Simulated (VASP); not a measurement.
Here is a VASP 6.6.1 calculation.

The input INCAR:

```
PREC = Accurate ; ENCUT = 500
EDIFF = 1E-6 ; ISMEAR = 0
SIGMA = 0.1 ; LREAL = F
LASPH = T ; NELM = 120
ALGO = Normal ; ISIF = 2
LWAVE = F ; LCHARG = T
GGA = PE ; LELF = T
LVHAR = T ; NBANDS = 14
GGA_COMPAT = F
```

File KPOINTS:

```
regular mesh
0
Gamma
  6 6 6
```

Contents of POSCAR:

```
GaH
1.0
    2.7912293608      0.0000000000      0.0000000000
   -1.3956146804      2.4172755343      0.0000000000
    0.0000000000      0.0000000000      3.5036127793
Ga H
1 1
Direct
    0.0000000000      0.0000000000      0.5000000000
    0.0000000000      0.0000000000      0.0000000000
```

Potentials or basis: VASP PAW PBE potentials, release 64 (Ga_d, H).

The run is started by

```bash
$ cat potpaw_PBE.64/Ga_d/POTCAR potpaw_PBE.64/H/POTCAR > POTCAR
$ mpirun -np 1 vasp_std > vasp.out
```

(1) Predict the pressure.

(2) Predict the band gap on the k mesh.

Answers

(1) 0.0 GPa.

(2) zero (bands 7 and 8 overlap by 3.14 eV).

Caveat: the k points lie up to 0.43 Å⁻¹ apart, too coarse for converged energies and pressures of a metal.

Time and hardware: the PBE single point behind this (2 atoms in its input) took 16 s of wall time on one MPI rank of Intel Xeon 8259CL. The host was shared, so the time is rough.
